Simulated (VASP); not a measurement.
# TiSe in VASP: notebook

The runs below take TiSe through single point, with PBEsol.

All numbers are computed with VASP 6.6.1; they aren't measurements. Logs are shortened: lines on timing, memory, paths and dates and some standing lists are left out, and cuts for length are marked.

**1. The cell of the first run**

It takes space group F-43m (No. 216, cubic). The conventional cell has a = 5.701 Å, b = 5.701 Å, c = 5.701 Å, α = 90.00°, β = 90.00°, γ = 90.00°. Within 3.3 Å of Ti (site symmetry -43m) lie 4 Se at 2.47 Å. Se (site symmetry -43m) has 4 Ti at 2.47 Å within 3.3 Å.

**2. Single point, PBEsol, collinear spin, ferromagnetic start**

INCAR

```
  PREC = Accurate
  ENCUT = 520
  EDIFF = 1E-6
  ISMEAR = 0
  SIGMA = 0.05
  LREAL = False
  LASPH = True
  NELM = 150
  ALGO = Normal
  ISIF = 2
  LWAVE = False
  LCHARG = False
  ISPIN = 2
  MAGMOM = 0.79 0
  LORBIT = 11
  LMAXMIX = 4
  GGA = PS
  NBANDS = 20
```

KPOINTS

```
Automatic mesh
0
Gamma
  10 10 10
```

POSCAR

```
TiSe
1.0
    0.0000000000      2.8505772220      2.8505772220
    2.8505772220      0.0000000000      2.8505772220
    2.8505772220      2.8505772220      0.0000000000
Ti Se
1 1
Direct
    0.0000000000      0.0000000000      0.0000000000
    0.2500000000      0.2500000000      0.2500000000
```

Potentials or basis: VASP PAW PBE potentials, release 64 (Ti_sv, Se).

On the command line:

```sh
$ cat potpaw_PBE.64/Ti_sv/POTCAR potpaw_PBE.64/Se/POTCAR > POTCAR
$ mpirun -np 1 vasp_std > vasp.out
```

OUTCAR:

```text
PREC = Accurate
   ENCUT = 520
   EDIFF = 1E-6
   ISMEAR = 0
   LREAL = False
   LASPH = True
   NELM = 150
   ISIF = 2
   ISPIN = 2
   LORBIT = 11
   GGA = PS

 ion  position               nearest neighbor table
   1  0.000  0.000  0.000-   2 2.47   2 2.47   2 2.47   2 2.47
   2  0.250  0.250  0.250-   1 2.47   1 2.47   1 2.47   1 2.47

  LATTYP: Found a face centered cubic cell.
 ALAT       =     5.7011544440

  Lattice vectors:

 A1 = (   0.0000000000,   2.8505772220,   2.8505772220)
 A2 = (   2.8505772220,   0.0000000000,   2.8505772220)
 A3 = (   2.8505772220,   2.8505772220,   0.0000000000)

Analysis of symmetry for initial positions (statically):
=====================================================================
 Subroutine PRICEL returns:
 Original cell was already a primitive cell.

 Routine SETGRP: Setting up the symmetry group for a
 face centered cubic supercell.

 Subroutine GETGRP returns: Found 24 space group operations
 (whereof 24 operations were pure point group operations)
 out of a pool of 48 trial point group operations.

The static configuration has the point symmetry T_d .

Analysis of symmetry for dynamics (positions and initial velocities):
=====================================================================
 Subroutine PRICEL returns:
 Original cell was already a primitive cell.

 Routine SETGRP: Setting up the symmetry group for a
 face centered cubic supercell.

 Subroutine GETGRP returns: Found 24 space group operations
 (whereof 24 operations were pure point group operations)
 out of a pool of 48 trial point group operations.

The dynamic configuration has the point symmetry T_d .

Analysis of structural, dynamic, and magnetic symmetry:
=====================================================================
 Subroutine PRICEL returns:
 Original cell was already a primitive cell.

 Routine SETGRP: Setting up the symmetry group for a
 face centered cubic supercell.

 Subroutine GETGRP returns: Found 24 space group operations
 (whereof 24 operations were pure point group operations)
 out of a pool of 48 trial point group operations.

The overall configuration has the point symmetry T_d .

 Subroutine INISYM returns: Found 24 space group operations
 (whereof 24 operations are pure point group operations),
 and found     1 'primitive' translations

----------------------------------------------------------------------------------------

                                     Primitive cell

  volume of cell :      46.3264

  direct lattice vectors                    reciprocal lattice vectors
     0.000000000  2.850577222  2.850577222    -0.175403071  0.175403071  0.175403071
     2.850577222  0.000000000  2.850577222     0.175403071 -0.175403071  0.175403071
     2.850577222  2.850577222  0.000000000     0.175403071  0.175403071 -0.175403071

  length of vectors
     4.031324968  4.031324968  4.031324968     0.303807031  0.303807031  0.303807031

  position of ions in fractional coordinates (direct lattice)
     0.000000000  0.000000000  0.000000000
     0.250000000  0.250000000  0.250000000

  ion indices of the primitive-cell ions
   primitive index   ion index
                 1           1
                 2           2

----------------------------------------------------------------------------------------

 KPOINTS: Automatic mesh

Automatic generation of k-mesh.
 Grid dimensions read from file:
 generate k-points for:   10   10   10

 Generating k-lattice:

  Cartesian coordinates                     Fractional coordinates (reciprocal lattice)
    -0.017540307  0.017540307  0.017540307     0.100000000  0.000000000  0.000000000
     0.017540307 -0.017540307  0.017540307     0.000000000  0.100000000  0.000000000
     0.017540307  0.017540307 -0.017540307     0.000000000  0.000000000  0.100000000

  Length of vectors
     0.030380703  0.030380703  0.030380703

  Shift w.r.t. Gamma in fractional coordinates (k-lattice)
     0.000000000  0.000000000  0.000000000

 Subroutine IBZKPT returns following result:
 ===========================================

 Found     47 irreducible k-points:

 Following reciprocal coordinates:
            Coordinates               Weight
  0.000000  0.000000  0.000000      1.000000
  0.100000  0.000000  0.000000      8.000000
  0.200000  0.000000  0.000000      8.000000
  0.300000  0.000000  0.000000      8.000000
  0.400000  0.000000  0.000000      8.000000
  0.500000  0.000000  0.000000      4.000000
[... 16 lines left out ...]
  0.300000  0.300000  0.000000      6.000000
  0.400000  0.300000  0.000000     24.000000
 [... further k-points ...]
   k-points           NKPTS =     47   k-points in BZ     NKDIM =     47   number of bands    NBANDS=     20
   number of dos      NEDOS =    301   number of ions     NIONS =      2
   total plane-waves  NPLWV =  27000
   dimension x,y,z NGX =    30 NGY =   30 NGZ =   30
   dimension x,y,z NGXF=    60 NGYF=   60 NGZF=   60
   ions per type =               1   1
   NGX,Y,Z   is equivalent  to a cutoff of  12.37, 12.37, 12.37 a.u.
   NGXF,Y,Z  is equivalent  to a cutoff of  24.74, 24.74, 24.74 a.u.
 SYSTEM =  unknown system
   PREC   = accura    normal or accurate (medium, high low for compatibility)
   ISTART =      0    job   : 0-new  1-cont  2-samecut
   ICHARG =      2    charge: 1-file 2-atom 10-const
   ISPIN  =      2    spin polarized calculation?
   LNONCOLLINEAR =      F non collinear calculations
   LSORBIT =      F    spin-orbit coupling
   LASPH  =      T    aspherical Exc in radial PAW
   ENCUT  =  520.0 eV  38.22 Ry    6.18 a.u.   7.50  7.50  7.50*2*pi/ulx,y,z
   NELM   =    150;   NELMIN=  2; NELMDL= -5     # of ELM steps
   EDIFF  = 0.1E-05   stopping-criterion for ELM
   LREAL  =      F    real-space projection
   EDIFFG = 0.1E-04   stopping-criterion for IOM
   NSW    =      0    number of steps for IOM
   IBRION =     -1    ionic relax: 0-MD 1-quasi-New 2-CG
   NFREE  =      0    steps in history (QN), initial steepest desc. (CG)
   ISIF   =      2    stress and relaxation
   ISYM   =      2    0-nonsym 1-usesym 2-fastsym
   POTIM  = 0.5000    time-step for ionic-motion
   TEBEG  =    0.0;   TEEND  =   0.0 temperature during run
   PSTRESS=    0.0 pullay stress
   NELECT =      18.0000    total number of electrons
   NUPDOWN=      -1.0000    fix difference up-down
   EMIN   =  10.00;   EMAX   =-10.00  energy-range for DOS
   EFERMI =   0.00;   METHOD = LEGACY
   ISMEAR =     0;   SIGMA  =   0.05  broadening in eV -4-tet -1-fermi 0-gaus
   EFERMI_NEDOS =   21; number of points for ismear=-14 and -15
   IALGO  =     38    algorithm
   IMIX   =      4    mixing-type and parameters
     AMIX     =   0.40;   BMIX     =  1.00
     AMIX_MAG =   1.60;   BMIX_MAG =  1.00
  volume/ion in A,a.u.               =      23.16       156.31
  Fermi-wavevector in a.u.,A,eV,Ry     =   1.194601  2.257468 19.416486  1.427071
  Thomas-Fermi vector in A             =   2.330587
   LORBIT       =     11    0 simple, 1 ext, 2 COOP (PROOUT), +10 PAW based schemes
   GGA     = PS    functional components
   LHFCALC =     F    Hartree Fock is set to
   AEXX    =    0.0000 exact exchange contribution
   IVDW    =     0    specifies the selected vdW correction
   LEPSILON=     F    determine dielectric tensor
   LRPA    =     F    only Hartree local field effects (RPA)
 spin polarized calculation
 Gauss-broadening in eV      SIGMA  =   0.05
  energy-cutoff  :      520.00
  volume of cell :       46.33
 maximum number of plane-waves:      1267
 NGX is ok and might be reduce to    30
   NGX = 15   NGY = 15   NGZ = 15

 number of electron      17.9999999 magnetization       0.9613578

 Free energy of the ion-electron system (eV)
  ---------------------------------------------------
  ext. energy  EPLUGINS =         0.00000000
  ---------------------------------------------------
  free energy    TOTEN  =       -13.37753938 eV

  energy without entropy =      -13.37341440  energy(sigma->0) =      -13.37547689

 E-fermi :   5.4524     XC(G=0):  -9.8068

 val. band max:        5.4379975888   @ k =   0.4000   0.0000   0.0000
 cond. band min:       5.4576888166   @ k =   0.3000   0.2000   0.1000
 fundamental gap:      0.0196912278
 Fermi energy:         5.4524412500

 spin component 1

 k-point     1 :       0.0000    0.0000    0.0000
  band No.  band energies     occupation
      1     -52.0642      1.00000
      2     -28.4663      1.00000
      3     -28.4663      1.00000
      4     -28.4663      1.00000
      5      -9.2087      1.00000
      6       1.2609      1.00000
[... 12 lines left out ...]
     19      17.2712      0.00000
     20      17.2712      0.00000

 k-point     2 :       0.1000    0.0000    0.0000
  band No.  band energies     occupation
      1     -52.0640      1.00000
      2     -28.4699      1.00000
      3     -28.4668      1.00000
      4     -28.4668      1.00000
      5      -9.1518      1.00000
      6       1.0471      1.00000
[... 12 lines left out ...]
     19      16.3224      0.00000
     20      16.4858      0.00000

 k-point     3 :       0.2000    0.0000    0.0000
  band No.  band energies     occupation
      1     -52.0634      1.00000
      2     -28.4795      1.00000
      3     -28.4682      1.00000
      4     -28.4682      1.00000
      5      -8.9987      1.00000
      6       0.5794      1.00000
[... 12 lines left out ...]
     19      15.8686      0.00000
     20      16.2846      0.00000

 k-point     4 :       0.3000    0.0000    0.0000
  band No.  band energies     occupation
      1     -52.0627      1.00000
      2     -28.4913      1.00000
      3     -28.4699      1.00000
      4     -28.4699      1.00000
      5      -8.8007      1.00000
      6       0.1138      1.00000
[... 429 lines left out ...]
 k-point    23 :       0.3000    0.3000    0.0000
  band No.  band energies     occupation
      1     -52.0622      1.00000
      2     -28.4918      1.00000
      3     -28.4749      1.00000
      4     -28.4749      1.00000
      5      -8.6663      1.00000
      6      -0.0116      1.00000
[... 12 lines left out ...]
     19      16.9526      0.00000
     20      19.8452      0.00000

 k-point    24 :       0.4000    0.3000    0.0000
  band No.  band energies     occupation
      1     -52.0618      1.00000
      2     -28.4974      1.00000
      3     -28.4774      1.00000
      4     -28.4764      1.00000
      5      -8.5343      1.00000
      6      -0.1485      1.00000
[... 12 lines left out ...]
     19      17.3246      0.00000
     20      19.9637      0.00000

 [... further k-points ...]

 spin component 2

 k-point     1 :       0.0000    0.0000    0.0000
  band No.  band energies     occupation
      1     -51.3070      1.00000
      2     -27.7059      1.00000
      3     -27.7059      1.00000
      4     -27.7059      1.00000
      5      -9.1662      1.00000
      6       1.4547      1.00000
[... 12 lines left out ...]
     19      17.5648      0.00000
     20      17.5684      0.00000

 k-point     2 :       0.1000    0.0000    0.0000
  band No.  band energies     occupation
      1     -51.3068      1.00000
      2     -27.7098      1.00000
      3     -27.7065      1.00000
      4     -27.7065      1.00000
      5      -9.1108      1.00000
      6       1.2346      1.00000
[... 12 lines left out ...]
     19      16.6047      0.00000
     20      16.6756      0.00000

 k-point     3 :       0.2000    0.0000    0.0000
  band No.  band energies     occupation
      1     -51.3062      1.00000
      2     -27.7200      1.00000
      3     -27.7080      1.00000
      4     -27.7080      1.00000
      5      -8.9618      1.00000
      6       0.7547      1.00000
[... 12 lines left out ...]
     19      16.1610      0.00000
     20      16.5341      0.00000

 k-point     4 :       0.3000    0.0000    0.0000
  band No.  band energies     occupation
      1     -51.3055      1.00000
      2     -27.7326      1.00000
      3     -27.7097      1.00000
      4     -27.7097      1.00000
      5      -8.7696      1.00000
      6       0.2778      1.00000
[... 429 lines left out ...]
 k-point    23 :       0.3000    0.3000    0.0000
  band No.  band energies     occupation
      1     -51.3050      1.00000
      2     -27.7333      1.00000
      3     -27.7150      1.00000
      4     -27.7150      1.00000
      5      -8.6391      1.00000
      6       0.1821      1.00000
[... 12 lines left out ...]
     19      17.1309      0.00000
     20      20.0355      0.00000

 k-point    24 :       0.4000    0.3000    0.0000
  band No.  band energies     occupation
      1     -51.3045      1.00000
      2     -27.7392      1.00000
      3     -27.7177      1.00000
      4     -27.7166      1.00000
      5      -8.5114      1.00000
      6       0.0448      1.00000
[... 12 lines left out ...]
     19      17.4846      0.00000
     20      20.1936      0.00000

 [... further k-points ...]

------------------------ aborting loop because EDIFF is reached ----------------------------------------

  FORCE on cell =-STRESS in cart. coord.  units (eV):
  Direction    XX          YY          ZZ          XY          YZ          ZX
  --------------------------------------------------------------------------------------
  -------------------------------------------------------------------------------------
  Total        0.0432308      0.0432308      0.0432308      0.0000000      0.0000000      0.0000000
  in kB        1.4951169      1.4951169      1.4951169      0.0000000      0.0000000      0.0000000
  external PRESSURE =       1.4951169 kB  Pullay stress =       0.0000000 kB

 VOLUME and BASIS-vectors are now :
 -----------------------------------------------------------------------------
  energy-cutoff  :      520.00
  volume of cell :       46.33
      direct lattice vectors                 reciprocal lattice vectors
     0.000000000  2.850577222  2.850577222    -0.175403071  0.175403071  0.175403071
     2.850577222  0.000000000  2.850577222     0.175403071 -0.175403071  0.175403071
     2.850577222  2.850577222  0.000000000     0.175403071  0.175403071 -0.175403071

 POSITION                                       TOTAL-FORCE (eV/Angst)
 -----------------------------------------------------------------------------------
      0.00000      0.00000      0.00000        -0.000000      0.000000      0.000000
      1.42529      1.42529      1.42529         0.000000     -0.000000     -0.000000
 -----------------------------------------------------------------------------------
    total drift:                                0.000000      0.000000      0.000000

  FREE ENERGIE OF THE ION-ELECTRON SYSTEM (eV)
  ---------------------------------------------------
  free  energy   TOTEN  =       -13.3775393761 eV

  energy  without entropy=      -13.3734143956  energy(sigma->0) =      -13.37547689

 total charge

# of ion       s       p       d       tot
------------------------------------------
    1        2.162   6.095   2.014  10.272
    2        1.435   2.493   0.065   3.992
--------------------------------------------------
tot          3.597   8.588   2.079  14.264

 magnetization (x)

# of ion       s       p       d       tot
------------------------------------------
    1        0.009   0.005   0.779   0.792
    2       -0.005  -0.040   0.024  -0.021
--------------------------------------------------
tot          0.004  -0.035   0.803   0.771
```

Run time: 73 s. Hardware: 1 thread of AMD EPYC 7R43 (Zen 3), shared host; peak memory 0.19 GiB.

What came out:

- Free energy: -13.3775 eV
- Pressure: 0.1 GPa
- Net moment: 0.96 μB per cell
- Site moments: Ti +0.79; Se -0.02 μB
- Valence electrons inside the program's atomic spheres: Ti 10.27; Se 3.99

Caveat: the PAW data sets were made with another functional, which shifts forces and pressure a little.

**3. Single point, PBEsol, collinear spin, ferromagnetic start**

This run uses another cell than the first one, of 29.29 Å³/atom, 1.265 times its volume.

INCAR

```
PREC     = Accurate       # precision mode
ENCUT    = 520            # plane-wave cutoff, eV
EDIFF    = 1E-7           # SCF threshold, eV
ISMEAR   = 0              # smearing method
SIGMA    = 0.05           # smearing width, eV
LREAL    = F              # projectors in reciprocal space
LASPH    = T              # aspherical terms in the spheres
NELM     = 150            # most SCF steps
ALGO     = Normal         # electronic algorithm
ISIF     = 2              # what is computed and relaxed
LWAVE    = F              # write WAVECAR
LCHARG   = F              # write CHGCAR
ISPIN    = 2              # spin polarisation
MAGMOM   = 2 0            # initial moments
LORBIT   = 11             # projections on sites
LMAXMIX  = 4              # l up to which the mixer works
GGA      = PS             # functional
NBANDS   = 20             # bands
```

KPOINTS

```
regular mesh
0
Gamma
  10 10 10
```

POSCAR

```
TiSe
1.0
    0.0000000000      3.0825885573      3.0825885573
    3.0825885573      0.0000000000      3.0825885573
    3.0825885573      3.0825885573      0.0000000000
Ti Se
1 1
Direct
    0.0000000000      0.0000000000      0.0000000000
    0.2500000000      0.2500000000      0.2500000000
```

Potentials or basis: VASP PAW PBE potentials, release 64 (Ti_sv, Se).

On the command line:

```sh
$ cat potpaw_PBE.64/Ti_sv/POTCAR potpaw_PBE.64/Se/POTCAR > POTCAR
$ mpirun -np 1 vasp_std > vasp.out
```

It took 92 s on 1 thread of AMD EPYC 7R43 (Zen 3), shared host; peak memory 0.22 GiB.

Results (log left out):

| Quantity | Value |
| --- | --- |
| Free energy | -13.0099 eV |
| Pressure | -8.3 GPa |
| Band gap on the k mesh | zero (filled and empty bands overlap) |
| Net moment | 2.00 μB per cell |
| Site moments | Ti +1.55; Se -0.08 μB |
| Valence electrons inside the program's atomic spheres | Ti 10.12; Se 3.87 |

Levels at points of the mesh, in eV from the Fermi level:
Spin up:
```csv
k point,band 7,band 8,band 9,band 10,band 11,band 12,band 13,band 14
"(0.00, 0.00, 0.00)",-3.57,-3.57,-0.24,-0.24,0.04,2.34,2.34,2.34
"(0.50, 0.00, 0.00)",-3.45,-3.45,-0.08,-0.08,0.08,1.26,1.26,2.48
"(0.50, 0.50, 0.00)",-3.41,-3.41,-0.86,-0.12,0.12,0.54,0.54,3.24
```
Spin down:
```csv
k point,band 4,band 5,band 6,band 7,band 8,band 9,band 10,band 11,band 12,band 13
"(0.00, 0.00, 0.00)",-32.63,-13.74,-3.26,-3.26,-3.26,0.82,1.41,1.41,3.30,3.30
"(0.50, 0.00, 0.00)",-32.63,-13.40,-4.67,-3.18,-3.18,1.27,1.53,1.53,2.33,2.33
"(0.50, 0.50, 0.00)",-32.63,-13.28,-4.65,-3.24,-3.24,0.21,1.32,1.75,1.75,1.89
```

Caveat: the PAW data sets were made with another functional, which shifts forces and pressure a little.

(Part 1 of 2 ends here.)
